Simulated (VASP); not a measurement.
# Dy2H (Cmcm) in VASP: single point with PBE

Aim: the single point of Dy2H with PBE.

All numbers are computed with VASP 6.6.1; they aren't measurements. Logs are shortened: lines on timing, memory, paths and dates and some standing lists are left out, and cuts for length are marked.

### Step 1. The cell of the first run

It takes space group Cmcm (No. 63, orthorhombic). Conventional cell: a = 6.747 Å, b = 6.843 Å, c = 5.838 Å, α = 90.00°, β = 90.00°, γ = 90.00°. Within 3.1 Å of Dy (site symmetry m) lie 2 H at 2.31 Å. Within 3.1 Å of H (site symmetry 2/m) lie 4 Dy at 2.31 Å and 2 H at 2.92 Å.

The cell was generated, and may not be a known phase.

### Step 2. Single point, PBE

File INCAR:

```
SYSTEM = Dy2H
ALGO = Normal ; EDIFF = 1E-6
ENCUT = 500 ; GGA = PE
GGA_COMPAT = .False. ; ISIF = 2
ISMEAR = 0 ; LASPH = .True.
LCHARG = .False. ; LMAXMIX = 6
LREAL = .False. ; LWAVE = .False.
NBANDS = 28 ; NELM = 200
PREC = Accurate ; SIGMA = 0.2
```

File KPOINTS:

```
k-points
0
Gamma
  4 4 2
  0 0 0
```

File POSCAR:

```
Dy2H
1.0
    3.3735025527     -3.4215477217      0.0000000000
    3.3735025527      3.4215477217      0.0000000000
    0.0000000000      0.0000000000      5.8382404760
Dy H
4 2
Direct
    0.8507900709      0.6333314206      0.2500000000
    0.1492099291      0.3666685794      0.7500000000
    0.3666685794      0.1492099291      0.2500000000
    0.6333314206      0.8507900709      0.7500000000
    0.5000000000      0.5000000000      0.0000000000
    0.5000000000      0.5000000000      0.5000000000
```

Potentials or basis: VASP PAW PBE potentials, release 64 (Dy_3, H), 4f in core.

Launch:

```
cat potpaw_PBE.64/Dy_3/POTCAR potpaw_PBE.64/H/POTCAR > POTCAR
mpirun -np 1 vasp_std > vasp.out
```

OUTCAR:

```text
SYSTEM = Dy2H
   EDIFF = 1E-6
   ENCUT = 500
   GGA = PE
   ISIF = 2
   ISMEAR = 0
   LASPH = .True.
   LREAL = .False.
   NELM = 200
   PREC = Accurate

 ion  position               nearest neighbor table
   1  0.851  0.633  0.250-   5 2.31   6 2.31   3 3.27   4 3.28   4 3.28   3 3.42   3 3.42   3 3.48
                             2 3.50   2 3.50
   2  0.149  0.367  0.750-   5 2.31   6 2.31   4 3.27   3 3.28   3 3.28   4 3.42   4 3.42   4 3.48
                             1 3.50   1 3.50
   3  0.367  0.149  0.250-   5 2.31   6 2.31   1 3.27   2 3.28   2 3.28   1 3.42   1 3.42   1 3.48
                             4 3.50   4 3.50
   4  0.633  0.851  0.750-   5 2.31   6 2.31   2 3.27   1 3.28   1 3.28   2 3.42   2 3.42   2 3.48
                             3 3.50   3 3.50
   5  0.500  0.500  0.000-   1 2.31   2 2.31   3 2.31   4 2.31
   6  0.500  0.500  0.500-   1 2.31   2 2.31   3 2.31   4 2.31

  LATTYP: Found a base centered orthorhombic cell.
 ALAT       =     6.7470051054
 B/A-ratio  =     1.0142419246
 C/A-ratio  =     0.8653084420

  Lattice vectors:

 A1 = (   3.3735025527,  -3.4215477217,   0.0000000000)
 A2 = (   3.3735025527,   3.4215477217,   0.0000000000)
 A3 = (   0.0000000000,   0.0000000000,   5.8382404760)

Analysis of symmetry for initial positions (statically):
=====================================================================
 Subroutine PRICEL returns:
 Original cell was already a primitive cell.

 Routine SETGRP: Setting up the symmetry group for a
 base centered orthorhombic supercell.

 Subroutine GETGRP returns: Found  8 space group operations
 (whereof  4 operations were pure point group operations)
 out of a pool of  8 trial point group operations.

The static configuration has the point symmetry C_2h.
 The point group associated with its full space group is D_2h.

Analysis of symmetry for dynamics (positions and initial velocities):
=====================================================================
 Subroutine PRICEL returns:
 Original cell was already a primitive cell.

 Routine SETGRP: Setting up the symmetry group for a
 base centered orthorhombic supercell.

 Subroutine GETGRP returns: Found  8 space group operations
 (whereof  4 operations were pure point group operations)
 out of a pool of  8 trial point group operations.

The dynamic configuration has the point symmetry C_2h.
 The point group associated with its full space group is D_2h.

 Subroutine INISYM returns: Found  8 space group operations
 (whereof  4 operations are pure point group operations),
 and found     1 'primitive' translations

----------------------------------------------------------------------------------------

                                     Primitive cell

  volume of cell :     134.7769

  direct lattice vectors                    reciprocal lattice vectors
     3.373502553 -3.421547722  0.000000000     0.148213909 -0.146132698  0.000000000
     3.373502553  3.421547722  0.000000000     0.148213909  0.146132698  0.000000000
     0.000000000  0.000000000  5.838240476     0.000000000  0.000000000  0.171284483

  length of vectors
     4.804946231  4.804946231  5.838240476     0.208139684  0.208139684  0.171284483

  position of ions in fractional coordinates (direct lattice)
     0.850790071  0.633331421  0.250000000
     0.149209929  0.366668579  0.750000000
     0.366668579  0.149209929  0.250000000
     0.633331421  0.850790071  0.750000000
     0.500000000  0.500000000  0.000000000
     0.500000000  0.500000000  0.500000000

  ion indices of the primitive-cell ions
   primitive index   ion index
                 1           1
                 2           2
                 3           3
                 4           4
                 5           5
                 6           6

----------------------------------------------------------------------------------------

 KPOINTS: k-points

Automatic generation of k-mesh.
 Grid dimensions read from file:
 generate k-points for:    4    4    2

 Generating k-lattice:

  Cartesian coordinates                     Fractional coordinates (reciprocal lattice)
     0.037053477 -0.036533175  0.000000000     0.250000000  0.000000000  0.000000000
     0.037053477  0.036533175  0.000000000     0.000000000  0.250000000  0.000000000
     0.000000000  0.000000000  0.085642241     0.000000000  0.000000000  0.500000000

  Length of vectors
     0.052034921  0.052034921  0.085642241

  Shift w.r.t. Gamma in fractional coordinates (k-lattice)
     0.000000000  0.000000000  0.000000000

 Subroutine IBZKPT returns following result:
 ===========================================

 Found     14 irreducible k-points:

 Following reciprocal coordinates:
            Coordinates               Weight
  0.000000  0.000000  0.000000      1.000000
  0.250000 -0.000000  0.000000      4.000000
  0.500000 -0.000000  0.000000      2.000000
  0.250000  0.250000  0.000000      2.000000
  0.500000  0.250000  0.000000      4.000000
 -0.250000  0.250000  0.000000      2.000000
  0.500000  0.500000  0.000000      1.000000
  0.000000  0.000000  0.500000      1.000000
  0.250000 -0.000000  0.500000      4.000000
  0.500000 -0.000000  0.500000      2.000000
  0.250000  0.250000  0.500000      2.000000
  0.500000  0.250000  0.500000      4.000000
 -0.250000  0.250000  0.500000      2.000000
  0.500000  0.500000  0.500000      1.000000
   k-points           NKPTS =     14   k-points in BZ     NKDIM =     14   number of bands    NBANDS=     28
   number of dos      NEDOS =    301   number of ions     NIONS =      6
   total plane-waves  NPLWV =  62208
   dimension x,y,z NGX =    36 NGY =   36 NGZ =   48
   dimension x,y,z NGXF=    72 NGYF=   72 NGZF=   96
   ions per type =               4   2
   NGX,Y,Z   is equivalent  to a cutoff of  12.46, 12.46, 13.67 a.u.
   NGXF,Y,Z  is equivalent  to a cutoff of  24.91, 24.91, 27.34 a.u.
 SYSTEM =  Dy2H
   PREC   = accura    normal or accurate (medium, high low for compatibility)
   ISTART =      0    job   : 0-new  1-cont  2-samecut
   ICHARG =      2    charge: 1-file 2-atom 10-const
   ISPIN  =      1    spin polarized calculation?
   LNONCOLLINEAR =      F non collinear calculations
   LSORBIT =      F    spin-orbit coupling
   LASPH  =      T    aspherical Exc in radial PAW
   ENCUT  =  500.0 eV  36.75 Ry    6.06 a.u.   8.76  8.76 10.64*2*pi/ulx,y,z
   NELM   =    200;   NELMIN=  2; NELMDL= -5     # of ELM steps
   EDIFF  = 0.1E-05   stopping-criterion for ELM
   LREAL  =      F    real-space projection
   EDIFFG = 0.1E-04   stopping-criterion for IOM
   NSW    =      0    number of steps for IOM
   IBRION =     -1    ionic relax: 0-MD 1-quasi-New 2-CG
   NFREE  =      0    steps in history (QN), initial steepest desc. (CG)
   ISIF   =      2    stress and relaxation
   ISYM   =      2    0-nonsym 1-usesym 2-fastsym
   POTIM  = 0.5000    time-step for ionic-motion
   TEBEG  =    0.0;   TEEND  =   0.0 temperature during run
   PSTRESS=    0.0 pullay stress
   NELECT =      38.0000    total number of electrons
   NUPDOWN=      -1.0000    fix difference up-down
   EMIN   =  10.00;   EMAX   =-10.00  energy-range for DOS
   EFERMI =   0.00;   METHOD = LEGACY
   ISMEAR =     0;   SIGMA  =   0.20  broadening in eV -4-tet -1-fermi 0-gaus
   EFERMI_NEDOS =   21; number of points for ismear=-14 and -15
   IALGO  =     38    algorithm
   IMIX   =      4    mixing-type and parameters
     AMIX     =   0.40;   BMIX     =  1.00
     AMIX_MAG =   1.60;   BMIX_MAG =  1.00
  volume/ion in A,a.u.               =      22.46       151.59
  Fermi-wavevector in a.u.,A,eV,Ry     =   1.073489  2.028600 15.679055  1.152378
  Thomas-Fermi vector in A             =   2.209290
   LORBIT       =      0    0 simple, 1 ext, 2 COOP (PROOUT), +10 PAW based schemes
   GGA     = PE    functional components
   LHFCALC =     F    Hartree Fock is set to
   AEXX    =    0.0000 exact exchange contribution
   IVDW    =     0    specifies the selected vdW correction
   LEPSILON=     F    determine dielectric tensor
   LRPA    =     F    only Hartree local field effects (RPA)
 non-spin polarized calculation
 Gauss-broadening in eV      SIGMA  =   0.20
  energy-cutoff  :      500.00
  volume of cell :      134.78
 maximum number of plane-waves:      3456
   NGX = 17   NGY = 17   NGZ = 21

 number of electron      38.0000000 magnetization

 Free energy of the ion-electron system (eV)
  ---------------------------------------------------
  ext. energy  EPLUGINS =         0.00000000
  ---------------------------------------------------
  free energy    TOTEN  =       -24.28315506 eV

  energy without entropy =      -24.09909486  energy(sigma->0) =      -24.19112496

 E-fermi :   2.9442     XC(G=0):  -9.7490

 val. band max:        2.9378813726   @ k =  -0.2500   0.2500   0.0000
 cond. band min:       2.9444133069   @ k =   0.2500   0.2500   0.5000
 fundamental gap:      0.0065319344
 Fermi energy:         2.9441622836

 k-point     1 :       0.0000    0.0000    0.0000
  band No.  band energies     occupation
      1     -20.8784      2.00000
      2     -20.7857      2.00000
      3     -20.7139      2.00000
      4     -20.5299      2.00000
      5     -20.5239      2.00000
      6     -20.4783      2.00000
[... 20 lines left out ...]
     27       4.9016      0.00000
     28       5.3968      0.00000

 k-point     2 :       0.2500   -0.0000    0.0000
  band No.  band energies     occupation
      1     -20.8305      2.00000
      2     -20.7363      2.00000
      3     -20.6427      2.00000
      4     -20.5557      2.00000
      5     -20.5049      2.00000
      6     -20.4412      2.00000
[... 20 lines left out ...]
     27       5.1577      0.00000
     28       5.7695      0.00000

 k-point     3 :       0.5000   -0.0000    0.0000
  band No.  band energies     occupation
      1     -20.7245      2.00000
      2     -20.6837      2.00000
      3     -20.6508      2.00000
      4     -20.5351      2.00000
      5     -20.4547      2.00000
      6     -20.3892      2.00000
[... 306 lines left out ...]
      3     -20.5950      2.00000
      4     -20.5950      2.00000
      5     -20.5167      2.00000
      6     -20.5167      2.00000
[... 20 lines left out ...]
     27       6.1709      0.00000
     28       6.1710      0.00000

 k-point    14 :       0.5000    0.5000    0.5000
  band No.  band energies     occupation
      1     -20.8463      2.00000
      2     -20.8463      2.00000
      3     -20.7555      2.00000
      4     -20.7555      2.00000
      5     -20.3991      2.00000
      6     -20.3991      2.00000
[... 20 lines left out ...]
     27       5.7677      0.00000
     28       5.7677      0.00000

------------------------ aborting loop because EDIFF is reached ----------------------------------------

  FORCE on cell =-STRESS in cart. coord.  units (eV):
  Direction    XX          YY          ZZ          XY          YZ          ZX
  --------------------------------------------------------------------------------------
  -------------------------------------------------------------------------------------
  Total        0.1399582      0.3371301      0.2237556      0.0000000      0.0000000      0.0000000
  in kB        1.6637704      4.0076749      2.6599216      0.0000000      0.0000000      0.0000000
  external PRESSURE =       2.7771223 kB  Pullay stress =       0.0000000 kB

 VOLUME and BASIS-vectors are now :
 -----------------------------------------------------------------------------
  energy-cutoff  :      500.00
  volume of cell :      134.78
      direct lattice vectors                 reciprocal lattice vectors
     3.373502553 -3.421547722  0.000000000     0.148213909 -0.146132698  0.000000000
     3.373502553  3.421547722  0.000000000     0.148213909  0.146132698  0.000000000
     0.000000000  0.000000000  5.838240476     0.000000000  0.000000000  0.171284483

 POSITION                                       TOTAL-FORCE (eV/Angst)
 -----------------------------------------------------------------------------------
      5.00669     -0.74405      1.45956         0.001861      0.005180      0.000000
      1.74032      0.74405      4.37868        -0.001861     -0.005180     -0.000000
      1.74032     -0.74405      1.45956        -0.001861      0.005180     -0.000000
      5.00669      0.74405      4.37868         0.001861     -0.005180      0.000000
      3.37350      0.00000      0.00000         0.000000     -0.000000      0.000000
      3.37350      0.00000      2.91912         0.000000      0.000000      0.000000
 -----------------------------------------------------------------------------------
    total drift:                               -0.000000     -0.000000      0.000000

  FREE ENERGIE OF THE ION-ELECTRON SYSTEM (eV)
  ---------------------------------------------------
  free  energy   TOTEN  =       -24.2831550629 eV

  energy  without entropy=      -24.0990948596  energy(sigma->0) =      -24.19112496
```

Wall time 26 s (1 thread of Intel Xeon 8481C, shared host); peak memory 0.25 GiB.

Results:

```yaml
Free_energy: -24.2832 eV
Pressure: 0.3 GPa
Largest_force: 0.006 eV/Å
Band_gap_on_the_k_mesh: zero (bands 19 and 20 overlap by 0.68 eV)
```

Forces in eV/Å, atoms in the order of the input:
```
Dy   0.002  0.005  0.000
Dy  -0.002 -0.005  0.000
Dy  -0.002  0.005  0.000
Dy   0.002 -0.005  0.000
H    0.000  0.000  0.000
H    0.000  0.000  0.000
```

Levels at points of the mesh, in eV from the Fermi level:
```csv
k point,band 15,band 16,band 17,band 18,band 19,band 20,band 21,band 22,band 23,band 24
"(0.00, 0.00, 0.00)",-2.33,-2.10,-1.34,-0.65,-0.04,0.72,0.86,0.96,1.09,1.35
"(0.50, 0.00, 0.00)",-2.73,-0.58,-0.41,-0.31,0.22,0.43,0.82,1.13,1.53,1.58
"(0.50, 0.50, 0.00)",-2.44,-1.30,-0.68,-0.56,-0.52,-0.34,0.53,0.56,2.20,2.46
"(0.00, 0.00, 0.50)",-2.33,-2.33,-0.73,-0.73,-0.46,-0.46,0.32,0.32,1.58,1.58
"(0.50, 0.00, 0.50)",-1.77,-1.77,-0.33,-0.33,0.10,0.10,1.11,1.11,1.51,1.51
"(0.50, 0.50, 0.50)",-1.72,-1.72,-0.76,-0.76,-0.23,-0.23,0.68,0.68,1.58,1.58
```

Caveat: the k points lie up to 0.54 Å⁻¹ apart, too coarse for converged energies and pressures of a metal; spin-orbit coupling is left out, which moves the levels of the heavy elements; the 4f electrons are frozen in the core, so they carry no moment and show no levels. Spin polarisation is off, so any magnetic state and its effect on volume and gap are missing.
